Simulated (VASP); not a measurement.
Input of a VASP 6.6.1 run:

The input POSCAR:

```
WSe2
1.0
    3.2900000000      0.0000000000      0.0000000000
   -1.6450000000      2.8492235785      0.0000000000
    0.0000000000      0.0000000000     12.9700000000
W Se
2 4
Direct
    0.3333333333      0.6666666667      0.2500000000
    0.6666666667      0.3333333333      0.7500000000
    0.3333333333      0.6666666667      0.6210000000
    0.6666666667      0.3333333333      0.1210000000
    0.3333333333      0.6666666667      0.8790000000
    0.6666666667      0.3333333333      0.3790000000
```

Contents of INCAR.step1:

```
PREC = Accurate
ENCUT = 600
ISMEAR = 0
SIGMA = 0.02
LREAL = F
LASPH = T
NELM = 60
GGA = PE
ALGO = Normal
EDIFF = 1E-4
LWAVE = T
LCHARG = F
```

Contents of INCAR.step2:

```
PREC = Accurate
ENCUT = 600
EDIFF = 1E-6
ISMEAR = 0
SIGMA = 0.02
LREAL = F
LASPH = T
NELM = 60
ALGO = Normal
ISIF = 3
LWAVE = F
LCHARG = F
METAGGA = R2SCAN
LMIXTAU = T
IBRION = 2
NSW = 100
EDIFFG = -0.005
ISTART = 1
```

KPOINTS

```
regular mesh
0
Gamma
  9 9 2
```

Potentials or basis: VASP PAW PBE potentials, release 64 (W_sv, Se).

The run is started by

```sh
$ cat potpaw_PBE.64/W_sv/POTCAR potpaw_PBE.64/Se/POTCAR > POTCAR
$ cp INCAR.step1 INCAR
$ mpirun -np 1 vasp_std > vasp.out
$ cp INCAR.step2 INCAR
$ mpirun -np 1 vasp_std > vasp.out
```

Q: Predict the relaxed cell.

A: a = 3.318 Å, b = 3.318 Å, c = 13.705 Å, α = 90.00°, β = 90.00°, γ = 120.00°.

Q: Estimate the band gap on the k mesh.

A: 1.41 eV (least direct gap 1.58 eV).

Q: Estimate the space group after relaxing (to 0.1 Å).

A: P6_3/mmc (No. 194).

Q: What does it give for the relaxed volume?

A: 21.77 Å³/atom.

Step by step:
| step | energy change (eV) | largest force (eV/Å) | pressure (GPa) | volume (Å³) |
| --- | --- | --- | --- | --- |
| 1 | 0.0000 | 0.1137 | 2.03 | 121.58 |
| 2 | 0.0015 | 0.5468 | -2.58 | 126.15 |
| 3 | -0.0147 | 0.3290 | -0.30 | 123.78 |
| 4 | -0.0266 | 0.0966 | 0.08 | 124.72 |
| 5 | -0.0269 | 0.0582 | 0.13 | 124.87 |
| 6 | -0.0368 | 0.0475 | 0.09 | 125.67 |
| 7 | -0.0546 | 0.0145 | 0.09 | 128.04 |
| 8 | -0.0547 | 0.0634 | 0.52 | 132.74 |
| 9 | -0.0587 | 0.0456 | 0.37 | 130.79 |
| 10 | -0.0590 | 0.0405 | 0.33 | 130.29 |
| 11 | -0.0496 | 0.2554 | -1.69 | 132.28 |
| 12 | -0.0593 | 0.0058 | 0.01 | 130.59 |
| 13 | -0.0593 | 0.0069 | 0.01 | 130.60 |
| 14 | -0.0593 | 0.0044 | -0.02 | 130.69 |
| 15 | -0.0593 | 0.0019 | 0.00 | 130.64 |

Caveat: the PAW data sets were made with another functional, which shifts forces and pressure a little; spin-orbit coupling is left out, which moves the levels of the heavy elements. Zero-point motion and thermal expansion aren't in these numbers.

The r2SCAN cell relaxation behind this (6 atoms in its input) needed 44 min (wall time) on one MPI rank of Intel Xeon 6975P-C (Granite Rapids). The host was shared with other jobs.
